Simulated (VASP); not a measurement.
# Ge (Cmcm) in VASP: single point with PBEsol

Aim: the single point of Ge with PBEsol.

All numbers are computed with VASP 6.6.1; they aren't measurements. Logs are shortened: lines on timing, memory, paths and dates and some standing lists are left out, and cuts for length are marked.

## 1. The cell of the first run

It takes space group Cmcm (No. 63, orthorhombic). The conventional cell has a = 4.244 Å, b = 6.519 Å, c = 13.145 Å, α = 90.00°, β = 90.00°, γ = 90.00°. Ge (site symmetry m) has 4 Ge at 2.32 to 2.52 Å within 3.1 Å. Within 3.1 Å of Ge (site symmetry m) lie 4 Ge at 2.32 to 2.52 Å.

## 2. Single point, PBEsol (strain +0.0600 x Voigt [1, -1, 0, 0, 0, 0])

Input file INCAR:

```
ALGO     = Fast           # electronic algorithm
EDIFF    = 1E-6           # SCF threshold, eV
ENCUT    = 520            # plane-wave cutoff, eV
GGA      = PS             # functional
ISIF     = 2              # what is computed and relaxed
ISMEAR   = 0              # smearing method
KPAR     = 4            
LASPH    = True           # aspherical terms in the spheres
LCHARG   = False          # write CHGCAR
LREAL    = False          # projectors in reciprocal space
LWAVE    = False          # write WAVECAR
NBANDS   = 66             # bands
NELM     = 60             # most SCF steps
PREC     = Accurate       # precision mode
SIGMA    = 0.15           # smearing width, eV
```

Input file KPOINTS:

```
k-points
0
Gamma
  12 12 4
```

Input file POSCAR:

```
Ge
1.0
    4.2444143663      0.0000000000      0.0000000000
   -2.1222071831      3.2596456844      0.0000000000
    0.0000000000      0.0000000000     13.1450496090
Ge
8
Direct
    0.0000000000      0.0000000000      0.4068073295
    0.0000000000      0.0000000000      0.5931926705
    0.0000000000      0.0000000000      0.9068073295
    0.0000000000      0.0000000000      0.0931926705
    0.3333333333      0.6666666667      0.3441392333
    0.6666666667      0.3333333333      0.6558607667
    0.6666666667      0.3333333333      0.8441392333
    0.3333333333      0.6666666667      0.1558607667
```

Potentials or basis: VASP PAW PBE potentials, release 64 (Ge_d).

On the command line:

```console
cat potpaw_PBE.64/Ge_d/POTCAR > POTCAR
mpirun -np 4 vasp_std > vasp.out
```

OUTCAR:

```text
EDIFF = 1E-6
   ENCUT = 520
   GGA = PS
   ISIF = 2
   ISMEAR = 0
   LASPH = True
   LREAL = False
   NELM = 60
   PREC = Accurate

 ion  position               nearest neighbor table
   1  0.000  0.000  0.407-   5 2.32   2 2.45   5 2.52   5 2.52
   2  0.000  0.000  0.593-   6 2.32   1 2.45   6 2.52   6 2.52
   3  0.000  0.000  0.907-   7 2.32   4 2.45   7 2.52   7 2.52
   4  0.000  0.000  0.093-   8 2.32   3 2.45   8 2.52   8 2.52
   5  0.333  0.667  0.344-   1 2.32   8 2.47   1 2.52   1 2.52
   6  0.667  0.333  0.656-   2 2.32   7 2.47   2 2.52   2 2.52
   7  0.667  0.333  0.844-   3 2.32   6 2.47   3 2.52   3 2.52
   8  0.333  0.667  0.156-   4 2.32   5 2.47   4 2.52   4 2.52

  Warning from LATTYP: Monoclinic adjustment (A1->A3, A2->A1, A3->A2)!
  LATTYP: Found a base centered orthorhombic cell.
 ALAT       =     4.2444143663
 B/A-ratio  =     1.5359695841
 C/A-ratio  =     3.0970231638

  Lattice vectors:

 A1 = (   2.1222071831,  -3.2596456844,   0.0000000000)
 A2 = (   2.1222071832,   3.2596456844,   0.0000000000)
 A3 = (   0.0000000000,   0.0000000000,  13.1450496090)

Analysis of symmetry for initial positions (statically):
=====================================================================
 Subroutine PRICEL returns:
 Original cell was already a primitive cell.

 Routine SETGRP: Setting up the symmetry group for a
 base centered orthorhombic supercell.

 Subroutine GETGRP returns: Found  8 space group operations
 (whereof  4 operations were pure point group operations)
 out of a pool of  8 trial point group operations.

The static configuration has the point symmetry C_2h.
 The point group associated with its full space group is D_2h.

Analysis of symmetry for dynamics (positions and initial velocities):
=====================================================================
 Subroutine PRICEL returns:
 Original cell was already a primitive cell.

 Routine SETGRP: Setting up the symmetry group for a
 base centered orthorhombic supercell.

 Subroutine GETGRP returns: Found  8 space group operations
 (whereof  4 operations were pure point group operations)
 out of a pool of  8 trial point group operations.

The dynamic configuration has the point symmetry C_2h.
 The point group associated with its full space group is D_2h.

 Subroutine INISYM returns: Found  8 space group operations
 (whereof  4 operations are pure point group operations),
 and found     1 'primitive' translations

[... 105 lines left out ...]
   NELM   =     60;   NELMIN=  2; NELMDL= -5     # of ELM steps
   EDIFF  = 0.1E-05   stopping-criterion for ELM
   LREAL  =      F    real-space projection
   EDIFFG = 0.1E-04   stopping-criterion for IOM
   NSW    =      0    number of steps for IOM
   IBRION =     -1    ionic relax: 0-MD 1-quasi-New 2-CG
   NFREE  =      0    steps in history (QN), initial steepest desc. (CG)
   ISIF   =      2    stress and relaxation
   ISYM   =      2    0-nonsym 1-usesym 2-fastsym
   POTIM  = 0.5000    time-step for ionic-motion
   TEBEG  =    0.0;   TEEND  =   0.0 temperature during run
   PSTRESS=    0.0 pullay stress
   NELECT =     112.0000    total number of electrons
   NUPDOWN=      -1.0000    fix difference up-down
   EMIN   =  10.00;   EMAX   =-10.00  energy-range for DOS
   EFERMI =   0.00;   METHOD = LEGACY
   ISMEAR =     0;   SIGMA  =   0.15  broadening in eV -4-tet -1-fermi 0-gaus
   EFERMI_NEDOS =   21; number of points for ismear=-14 and -15
   IALGO  =     68    algorithm
   IMIX   =      4    mixing-type and parameters
     AMIX     =   0.40;   BMIX     =  1.00
     AMIX_MAG =   1.60;   BMIX_MAG =  1.00
  volume/ion in A,a.u.               =      22.73       153.41
  Fermi-wavevector in a.u.,A,eV,Ry     =   1.392828  2.632063 26.394878  1.939969
  Thomas-Fermi vector in A             =   2.516533
   LORBIT       =      0    0 simple, 1 ext, 2 COOP (PROOUT), +10 PAW based schemes
   GGA     = PS    functional components
   LHFCALC =     F    Hartree Fock is set to
   AEXX    =    0.0000 exact exchange contribution
   IVDW    =     0    specifies the selected vdW correction
   LEPSILON=     F    determine dielectric tensor
   LRPA    =     F    only Hartree local field effects (RPA)
 non-spin polarized calculation
 RMM-DIIS sequential band-by-band and
 Gauss-broadening in eV      SIGMA  =   0.15
  energy-cutoff  :      520.00
  volume of cell :      181.87
 maximum number of plane-waves:      4924
   NGX = 15   NGY = 15   NGZ = 49

 number of electron     112.0000068 magnetization

 Free energy of the ion-electron system (eV)
  ---------------------------------------------------
  ext. energy  EPLUGINS =         0.00000000
  ---------------------------------------------------
  free energy    TOTEN  =       -38.87987938 eV

  energy without entropy =      -38.87271895  energy(sigma->0) =      -38.87629916

 E-fermi :   4.7150     XC(G=0): -10.1133

 val. band max:        4.7036401299   @ k =   0.0000   0.0000   0.0000
 cond. band min:       4.7232979051   @ k =   0.0000   0.5000   0.0000
 fundamental gap:      0.0196577752
 Fermi energy:         4.7149982140

 k-point     1 :       0.0000    0.0000    0.0000
  band No.  band energies     occupation
      1     -20.0504      2.00000
      2     -20.0455      2.00000
      3     -20.0339      2.00000
      4     -20.0259      2.00000
      5     -19.9587      2.00000
      6     -19.9561      2.00000
[... 1645 lines left out ...]
     65       9.1354      0.00000
     66      10.0344      0.00000

 [... further k-points ...]
[... 5 lines left out ...]
  --------------------------------------------------------------------------------------
  -------------------------------------------------------------------------------------
  Total       -7.6939186     10.9984177      0.1257647      0.0000000      0.0000000      0.0000000
  in kB      -67.7809681     96.8925513      1.1079471      0.0000000      0.0000000      0.0000000
  external PRESSURE =      10.0731768 kB  Pullay stress =       0.0000000 kB

 VOLUME and BASIS-vectors are now :
 -----------------------------------------------------------------------------
  energy-cutoff  :      520.00
  volume of cell :      181.87
      direct lattice vectors                 reciprocal lattice vectors
     4.244414366  0.000000000  0.000000000     0.235603764  0.153390905  0.000000000
    -2.122207183  3.259645684  0.000000000     0.000000000  0.306781809  0.000000000
     0.000000000  0.000000000 13.145049609     0.000000000  0.000000000  0.076074266

 POSITION                                       TOTAL-FORCE (eV/Angst)
 -----------------------------------------------------------------------------------
      0.00000      0.00000      5.34750        -0.000000     -1.091438      0.149987
      0.00000      0.00000      7.79755         0.000000      1.091438     -0.149987
      0.00000      0.00000     11.92003         0.000000      1.091438      0.149987
      0.00000      0.00000      1.22502        -0.000000     -1.091438     -0.149987
     -0.00000      2.17310      4.52373         0.000000      1.111031     -0.142228
      2.12221      1.08655      8.62132        -0.000000     -1.111031      0.142228
      2.12221      1.08655     11.09625        -0.000000     -1.111031     -0.142228
     -0.00000      2.17310      2.04880         0.000000      1.111031      0.142228
 -----------------------------------------------------------------------------------
    total drift:                               -0.000000      0.000000      0.000000

  FREE ENERGIE OF THE ION-ELECTRON SYSTEM (eV)
  ---------------------------------------------------
  free  energy   TOTEN  =       -38.8798793816 eV

  energy  without entropy=      -38.8727189481  energy(sigma->0) =      -38.87629916
```

Wall time 15 min (4 MPI ranks of Oxide Virtual Turin-like, shared host); peak memory 0.99 GiB.

Results:

| Property | Result |
| --- | --- |
| Free energy | -38.8799 eV |
| Pressure | 1.0 GPa |
| Largest force | 1.120 eV/Å |
| Band gap on the k mesh | zero (bands 56 and 57 overlap by 0.35 eV) |

Forces in eV/Å, atoms in the order of the input:
```
Ge   0.000 -1.091  0.150
Ge   0.000  1.091 -0.150
Ge   0.000  1.091  0.150
Ge   0.000 -1.091 -0.150
Ge   0.000  1.111 -0.142
Ge   0.000 -1.111  0.142
Ge   0.000 -1.111 -0.142
Ge   0.000  1.111  0.142
```

Levels at points of the mesh, in eV from the Fermi level:
```
           k point  band 52  band 53  band 54  band 55  band 56  band 57  band 58  band 59  band 60  band 61
(0.00, 0.00, 0.00)    -0.77    -0.60    -0.03    -0.01     0.08     0.09     0.26     0.33     0.80     2.05
(0.50, 0.00, 0.00)    -2.36    -2.04    -1.90    -1.49    -0.91     0.51     0.59     1.11     1.92     1.99
(0.00, 0.50, 0.00)    -2.91    -2.88    -2.21    -1.89    -1.81    -0.20    -0.01     0.01     0.85     1.85
(0.00, 0.00, 0.50)    -1.03    -0.28    -0.28    -0.16    -0.16     0.23     0.23     1.05     1.05     2.42
(0.50, 0.00, 0.50)    -2.62    -2.25    -2.25    -1.25    -1.25     1.13     1.13     1.76     1.76     2.29
(0.00, 0.50, 0.50)    -3.39    -2.51    -2.51    -2.25    -2.25     0.10     0.10     0.67     0.67     2.34
```

Caveat: the cell differs from its parent crystal (strain +0.0600 x Voigt [1, -1, 0, 0, 0, 0]); the stress differs along the axes, from -7 to 10 GPa; semilocal functionals underestimate gaps, and a narrow one can read as zero; the PAW data sets were made with another functional, which shifts forces and pressure a little.
